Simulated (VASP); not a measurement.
# CaF2 (Fm-3m) in VASP: single point with HSE06

Aim: the single point of CaF2 with HSE06.

Program: VASP 6.6.1. These are calculated values, not measurements. Logs are shortened: lines on timing, memory, paths and dates and some standing lists are left out, and cuts for length are marked.

## 1. The cell of the first run

Symmetry: Fm-3m, No. 225, cubic system. The conventional cell has a = 5.548 Å, b = 5.548 Å, c = 5.548 Å, α = 90.00°, β = 90.00°, γ = 90.00°. Ca (site symmetry m-3m) has 8 F at 2.40 Å within 3.2 Å. F (site symmetry -43m) has 4 Ca at 2.40 Å and 6 F at 2.77 Å within 3.2 Å.

## 2. Single point, HSE06 (strain +2.0%)

POSCAR

```
CaF2
1.0
    0.0000000000      2.7739848333      2.7739848333
    2.7739848333      0.0000000000      2.7739848333
    2.7739848333      2.7739848333      0.0000000000
Ca F
1 2
Direct
    0.0000000000      0.0000000000      0.0000000000
    0.2500000000      0.2500000000      0.2500000000
    0.7500000000      0.7500000000      0.7500000000
```

INCAR.step1

```
ALGO     = Normal         # electronic algorithm
EDIFF    = 1E-5           # SCF threshold, eV
ENCUT    = 520            # plane-wave cutoff, eV
GGA      = PE             # functional
GGA_COMPAT= False        
ISIF     = 2              # what is computed and relaxed
ISMEAR   = 0              # smearing method
LASPH    = True           # aspherical terms in the spheres
LCHARG   = False          # write CHGCAR
LREAL    = False          # projectors in reciprocal space
LWAVE    = True           # write WAVECAR
NBANDS   = 19             # bands
NELM     = 120            # most SCF steps
PREC     = Accurate       # precision mode
SIGMA    = 0.01           # smearing width, eV
```

INCAR.step2

```
ALGO     = Normal         # electronic algorithm
EDIFF    = 1E-6           # SCF threshold, eV
ENCUT    = 520            # plane-wave cutoff, eV
GGA      = PE             # functional
GGA_COMPAT= False        
HFSCREEN = 0.2079         # screening, 1/A
ISIF     = 2              # what is computed and relaxed
ISMEAR   = 0              # smearing method
ISTART   = 1            
LASPH    = True           # aspherical terms in the spheres
LCHARG   = False          # write CHGCAR
LHFCALC  = True           # exact exchange
LREAL    = False          # projectors in reciprocal space
LWAVE    = False          # write WAVECAR
NBANDS   = 19             # bands
NELM     = 120            # most SCF steps
PREC     = Accurate       # precision mode
PRECFOCK = Normal       
SIGMA    = 0.01           # smearing width, eV
```

KPOINTS

```
k-points
0
Gamma
  6 6 6
```

Potentials or basis: VASP PAW PBE potentials, release 64 (Ca_sv, F).

Started as:

```console
$ cat potpaw_PBE.64/Ca_sv/POTCAR potpaw_PBE.64/F/POTCAR > POTCAR
$ cp INCAR.step1 INCAR
$ mpirun -np 1 vasp_std > vasp.out
$ cp INCAR.step2 INCAR
$ mpirun -np 1 vasp_std > vasp.out
```

OUTCAR:

```text
EDIFF = 1E-6
   ENCUT = 520
   GGA = PE
   HFSCREEN = 0.2079
   ISIF = 2
   ISMEAR = 0
   ISTART = 1
   LASPH = True
   LHFCALC = True
   LREAL = False
   NELM = 120
   PREC = Accurate
   PRECFOCK = Normal

 ion  position               nearest neighbor table
   1  0.000  0.000  0.000-   3 2.40   3 2.40   3 2.40   2 2.40   3 2.40   2 2.40   2 2.40   2 2.40

   2  0.250  0.250  0.250-   1 2.40   1 2.40   1 2.40   1 2.40
   3  0.750  0.750  0.750-   1 2.40   1 2.40   1 2.40   1 2.40

  LATTYP: Found a face centered cubic cell.
 ALAT       =     5.5479696666

  Lattice vectors:

 A1 = (   0.0000000000,   2.7739848333,   2.7739848333)
 A2 = (   2.7739848333,   0.0000000000,   2.7739848333)
 A3 = (   2.7739848333,   2.7739848333,   0.0000000000)

Analysis of symmetry for initial positions (statically):
=====================================================================
 Subroutine PRICEL returns:
 Original cell was already a primitive cell.

 Routine SETGRP: Setting up the symmetry group for a
 face centered cubic supercell.

 Subroutine GETGRP returns: Found 48 space group operations
 (whereof 48 operations were pure point group operations)
 out of a pool of 48 trial point group operations.

The static configuration has the point symmetry O_h .

Analysis of symmetry for dynamics (positions and initial velocities):
=====================================================================
 Subroutine PRICEL returns:
 Original cell was already a primitive cell.

 Routine SETGRP: Setting up the symmetry group for a
 face centered cubic supercell.

 Subroutine GETGRP returns: Found 48 space group operations
 (whereof 48 operations were pure point group operations)
 out of a pool of 48 trial point group operations.

The dynamic configuration has the point symmetry O_h .

 Subroutine INISYM returns: Found 48 space group operations
 (whereof 48 operations are pure point group operations),
 and found     1 'primitive' translations

----------------------------------------------------------------------------------------

                                     Primitive cell

  volume of cell :      42.6916

  direct lattice vectors                    reciprocal lattice vectors
     0.000000000  2.773984833  2.773984833    -0.180246119  0.180246119  0.180246119
     2.773984833  0.000000000  2.773984833     0.180246119 -0.180246119  0.180246119
     2.773984833  2.773984833  0.000000000     0.180246119  0.180246119 -0.180246119

  length of vectors
     3.923006973  3.923006973  3.923006973     0.312195436  0.312195436  0.312195436

  position of ions in fractional coordinates (direct lattice)
     0.000000000  0.000000000  0.000000000
     0.250000000  0.250000000  0.250000000
     0.750000000  0.750000000  0.750000000

  ion indices of the primitive-cell ions
   primitive index   ion index
                 1           1
                 2           2
                 3           3

----------------------------------------------------------------------------------------

 KPOINTS: k-points

Automatic generation of k-mesh.
 Grid dimensions read from file:
 generate k-points for:    6    6    6

 Generating k-lattice:

  Cartesian coordinates                     Fractional coordinates (reciprocal lattice)
    -0.030041020  0.030041020  0.030041020     0.166666667  0.000000000  0.000000000
     0.030041020 -0.030041020  0.030041020     0.000000000  0.166666667  0.000000000
     0.030041020  0.030041020 -0.030041020     0.000000000  0.000000000  0.166666667

  Length of vectors
     0.052032573  0.052032573  0.052032573

  Shift w.r.t. Gamma in fractional coordinates (k-lattice)
     0.000000000  0.000000000  0.000000000

 Subroutine IBZKPT returns following result:
 ===========================================

 Found     16 irreducible k-points:

 Following reciprocal coordinates:
            Coordinates               Weight
  0.000000  0.000000  0.000000      1.000000
  0.166667  0.000000  0.000000      8.000000
  0.333333  0.000000  0.000000      8.000000
  0.500000  0.000000  0.000000      4.000000
  0.166667  0.166667  0.000000      6.000000
  0.333333  0.166667  0.000000     24.000000
[... 8 lines left out ...]
 -0.333333  0.333333  0.166667     24.000000
 -0.333333  0.500000  0.166667     12.000000
   k-points           NKPTS =     16   k-points in BZ     NKDIM =    216   number of bands    NBANDS=     19
   number of dos      NEDOS =    301   number of ions     NIONS =      3
   total plane-waves  NPLWV =  27000
   dimension x,y,z NGX =    30 NGY =   30 NGZ =   30
   dimension x,y,z NGXF=    60 NGYF=   60 NGZF=   60
   ions per type =               1   2
   NGX,Y,Z   is equivalent  to a cutoff of  12.71, 12.71, 12.71 a.u.
   NGXF,Y,Z  is equivalent  to a cutoff of  25.43, 25.43, 25.43 a.u.
 SYSTEM =  unknown system
   PREC   = accura    normal or accurate (medium, high low for compatibility)
   ISTART =      1    job   : 0-new  1-cont  2-samecut
   ICHARG =      0    charge: 1-file 2-atom 10-const
   ISPIN  =      1    spin polarized calculation?
   LNONCOLLINEAR =      F non collinear calculations
   LSORBIT =      F    spin-orbit coupling
   LASPH  =      T    aspherical Exc in radial PAW
   ENCUT  =  520.0 eV  38.22 Ry    6.18 a.u.   7.29  7.29  7.29*2*pi/ulx,y,z
   NELM   =    120;   NELMIN=  2; NELMDL=  0     # of ELM steps
   EDIFF  = 0.1E-05   stopping-criterion for ELM
   LREAL  =      F    real-space projection
   EDIFFG = 0.1E-04   stopping-criterion for IOM
   NSW    =      0    number of steps for IOM
   IBRION =     -1    ionic relax: 0-MD 1-quasi-New 2-CG
   NFREE  =      0    steps in history (QN), initial steepest desc. (CG)
   ISIF   =      2    stress and relaxation
   ISYM   =      3    0-nonsym 1-usesym 2-fastsym
   POTIM  = 0.5000    time-step for ionic-motion
   TEBEG  =    0.0;   TEEND  =   0.0 temperature during run
   PSTRESS=    0.0 pullay stress
   NELECT =      24.0000    total number of electrons
   NUPDOWN=      -1.0000    fix difference up-down
   EMIN   =  10.00;   EMAX   =-10.00  energy-range for DOS
   EFERMI =   0.00;   METHOD = LEGACY
   ISMEAR =     0;   SIGMA  =   0.01  broadening in eV -4-tet -1-fermi 0-gaus
   EFERMI_NEDOS =   21; number of points for ismear=-14 and -15
   IALGO  =     38    algorithm
   IMIX   =      1    mixing-type and parameters
     AMIX     =   0.40;   BMIX     =  1.00
     AMIX_MAG =   1.60;   BMIX_MAG =  1.00
  volume/ion in A,a.u.               =      14.23        96.03
  Fermi-wavevector in a.u.,A,eV,Ry     =   1.351132  2.553270 24.838226  1.825558
  Thomas-Fermi vector in A             =   2.478579
   LORBIT       =      0    0 simple, 1 ext, 2 COOP (PROOUT), +10 PAW based schemes
   GGA     = PE    functional components
   LHFCALC =     T    Hartree Fock is set to
   PRECFOCK=normal    Normal, Fast or Accurate (Low or Medium for compatibility)
   ENCUT4O =  -1.0   cutoff for four orbital integrals eV
   NKREDX  =     1    reduce k-point grid by
   NKREDY  =     1    reduce k-point grid by
   NKREDZ  =     1    reduce k-point grid by
   AEXX    =    0.2500 exact exchange contribution
   HFSCREEN=    0.2079 screening length (either q_TF or 0.3 A-1)
   HFSCREENC=   0.2079 screening length for correlation (either q_TF or 0.3 A-1)
   ENCUTFOCK=  -1.0 apply spherical cutoff to Coloumb kernel
   IVDW    =     0    specifies the selected vdW correction
   LEPSILON=     F    determine dielectric tensor
   LRPA    =     F    only Hartree local field effects (RPA)
 non-spin polarized calculation
 Gauss-broadening in eV      SIGMA  =   0.01
  energy-cutoff  :      520.00
  volume of cell :       42.69
 maximum number of plane-waves:      1167
 NGX is ok and might be reduce to    30

 number of electron      24.0000003 magnetization

 Free energy of the ion-electron system (eV)
  ---------------------------------------------------
  ext. energy  EPLUGINS =         0.00000000
  ---------------------------------------------------
  free energy    TOTEN  =       -20.58672860 eV

  energy without entropy =      -20.58672860  energy(sigma->0) =      -20.58672860

 E-fermi :  -2.6952     XC(G=0):  -7.7202

 val. band max:       -2.8045967115   @ k =   0.5000   0.5000   0.0000
 cond. band min:       6.2432456764   @ k =   0.0000   0.0000   0.0000
 fundamental gap:      9.0478423879
 Fermi energy:        -2.6952016889

 k-point     1 :       0.0000    0.0000    0.0000
  band No.  band energies     occupation
      1     -41.0836      2.00000
      2     -24.2272      2.00000
      3     -23.4978      2.00000
      4     -20.5530      2.00000
      5     -20.5530      2.00000
      6     -20.5530      2.00000
[... 11 lines left out ...]
     18      10.8905      0.00000
     19      15.9359      0.00000

 k-point     2 :       0.1667    0.0000    0.0000
  band No.  band energies     occupation
      1     -41.0768      2.00000
      2     -24.2632      2.00000
      3     -23.5630      2.00000
      4     -20.5628      2.00000
      5     -20.5628      2.00000
      6     -20.4657      2.00000
[... 11 lines left out ...]
     18      10.8256      0.00000
     19      14.8052      0.00000

 k-point     3 :       0.3333    0.0000    0.0000
  band No.  band energies     occupation
      1     -41.0631      2.00000
      2     -24.2818      2.00000
      3     -23.7521      2.00000
      4     -20.5822      2.00000
      5     -20.5822      2.00000
      6     -20.2775      2.00000
[... 11 lines left out ...]
     18      10.6959      0.00000
     19      13.2711      0.00000

 k-point     4 :       0.5000    0.0000    0.0000
  band No.  band energies     occupation
      1     -41.0562      2.00000
      2     -24.2463      2.00000
      3     -23.8939      2.00000
      4     -20.5918      2.00000
      5     -20.5918      2.00000
      6     -20.1784      2.00000
[... 11 lines left out ...]
     18      10.6305      0.00000
     19      12.8537      0.00000

 k-point     5 :       0.1667    0.1667    0.0000
  band No.  band energies     occupation
      1     -41.0745      2.00000
      2     -24.2840      2.00000
      3     -23.5703      2.00000
      4     -20.5770      2.00000
      5     -20.5770      2.00000
      6     -20.4191      2.00000
[... 11 lines left out ...]
     18      10.7938      0.00000
     19      15.4666      0.00000
[... 158 lines left out ...]
      2     -24.4366      2.00000
      3     -23.7769      2.00000
      4     -20.6486      2.00000
      5     -20.6486      2.00000
      6     -20.0223      2.00000
[... 11 lines left out ...]
     18      12.2706      0.00000
     19      14.0379      0.00000

 k-point    14 :       0.5000    0.3333    0.1667
  band No.  band energies     occupation
      1     -41.0540      2.00000
      2     -24.2921      2.00000
      3     -23.8736      2.00000
      4     -20.6175      2.00000
      5     -20.4886      2.00000
      6     -20.2376      2.00000
[... 11 lines left out ...]
     18      11.3581      0.00000
     19      14.3971      0.00000

 k-point    15 :      -0.3333    0.3333    0.1667
  band No.  band energies     occupation
      1     -41.0494      2.00000
      2     -24.1652      2.00000
      3     -24.0795      2.00000
      4     -20.6306      2.00000
      5     -20.3726      2.00000
      6     -20.2769      2.00000
[... 11 lines left out ...]
     18      12.5674      0.00000
     19      13.6638      0.00000

 k-point    16 :      -0.3333    0.5000    0.1667
  band No.  band energies     occupation
      1     -41.0472      2.00000
      2     -24.2924      2.00000
      3     -23.9665      2.00000
      4     -20.6500      2.00000
      5     -20.4661      2.00000
      6     -20.1569      2.00000
[... 11 lines left out ...]
     18      13.6903      0.00000
     19      13.8633      0.00000

------------------------ aborting loop because EDIFF is reached ----------------------------------------

  FORCE on cell =-STRESS in cart. coord.  units (eV):
  Direction    XX          YY          ZZ          XY          YZ          ZX
  --------------------------------------------------------------------------------------
  -------------------------------------------------------------------------------------
  Total       -0.7962987     -0.7962987     -0.7962987     -0.0000000     -0.0000000      0.0000000
  in kB      -29.8843866    -29.8843866    -29.8843866     -0.0000000     -0.0000000      0.0000000
  external PRESSURE =     -29.8843866 kB  Pullay stress =       0.0000000 kB

 VOLUME and BASIS-vectors are now :
 -----------------------------------------------------------------------------
  energy-cutoff  :      520.00
  volume of cell :       42.69
      direct lattice vectors                 reciprocal lattice vectors
     0.000000000  2.773984833  2.773984833    -0.180246119  0.180246119  0.180246119
     2.773984833  0.000000000  2.773984833     0.180246119 -0.180246119  0.180246119
     2.773984833  2.773984833  0.000000000     0.180246119  0.180246119 -0.180246119

 POSITION                                       TOTAL-FORCE (eV/Angst)
 -----------------------------------------------------------------------------------
      0.00000      0.00000      0.00000         0.000000      0.000000      0.000000
      1.38699      1.38699      1.38699        -0.000000      0.000000      0.000000
      4.16098      4.16098      4.16098         0.000000     -0.000000     -0.000000
 -----------------------------------------------------------------------------------
    total drift:                               -0.000000     -0.000000     -0.000000

  FREE ENERGIE OF THE ION-ELECTRON SYSTEM (eV)
  ---------------------------------------------------
  free  energy   TOTEN  =       -20.5867285967 eV

  energy  without entropy=      -20.5867285967  energy(sigma->0) =      -20.58672860
```

Run time: 1.8 h. Hardware: 1 thread of Oxide Virtual Turin-like, shared host; peak memory 0.26 GiB.

What came out:

| Quantity | Value |
| --- | --- |
| Free energy | -20.5867 eV |
| Pressure | -3.0 GPa |
| Band gap on the k mesh | 9.05 eV (least direct gap 9.31 eV) |

Caveat: the cell differs from its parent crystal (strain +2.0%); the PAW data sets were made with another functional, which shifts forces and pressure a little. A k mesh can miss the band edges.
